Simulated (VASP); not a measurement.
Write the native input for VASP 6.6.1 that does the following.

```yaml
Task: relaxation of cell and atoms
Functional: PBEsol
Potentials_or_basis: VASP PAW PBE potentials, release 64 (K_sv)
Cutoff: 600 eV
k_mesh: 12 × 12 × 4
Occupations: gaussian, width 0.1 eV
Spin: no spin polarisation
Dipole_correction: no
Further_INCAR_settings: ALGO = Fast; EDIFF = 1e-06; IBRION = 2; EDIFFG = -0.01; NSW = 80; ISIF = 3
```

The structure of K lies in POSCAR:

```
K
1.0
    4.6695985644      0.0000000001      0.0000000000
   -2.3347992823      4.0439909822      0.0000000000
    0.0000000000      0.0000000000     14.8532172707
K
4
Direct
    0.0000000000      0.0000000000      0.0000000000
    0.3333333333      0.6666666667      0.2500000000
    0.0000000000      0.0000000000      0.5000000000
    0.6666666667      0.3333333333      0.7500000000
```

This isn't the form of K at room conditions, which is bcc.

The input as run:

INCAR

```
  PREC = Accurate
  ENCUT = 600
  EDIFF = 1E-6
  ISMEAR = 0
  SIGMA = 0.1
  LREAL = F
  LASPH = T
  NELM = 80
  ALGO = Fast
  ISIF = 3
  LWAVE = F
  LCHARG = F
  GGA = PS
  IBRION = 2
  NSW = 80
  EDIFFG = -0.01
```

KPOINTS

```
Automatic mesh
0
Gamma
  12 12 4
```

Potentials or basis: VASP PAW PBE potentials, release 64 (K_sv).

The run is started by

```bash
$ cat potpaw_PBE.64/K_sv/POTCAR > POTCAR
$ mpirun -np 1 vasp_std > vasp.out
```

It gave:

- Relaxed volume: 71.37 Å³/atom
- Relaxed cell: a = 4.673 Å, b = 4.673 Å, c = 15.093 Å, α = 90.00°, β = 90.00°, γ = 120.00°
- Space group after relaxing (to 0.1 Å): P6_3/mmc (No. 194)
- Energy gained by relaxing: 0.4 meV/atom
- Ionic steps: 6
- Pressure after relaxing: 0.0 GPa
- Band gap on the k mesh: zero (bands 18 and 19 overlap by 2.34 eV)

Caveat: the PAW data sets were made with another functional, which shifts forces and pressure a little.

Run time: 70 min on 1 thread of Intel Xeon 8259CL, on a shared host, peak memory 0.7 GiB.
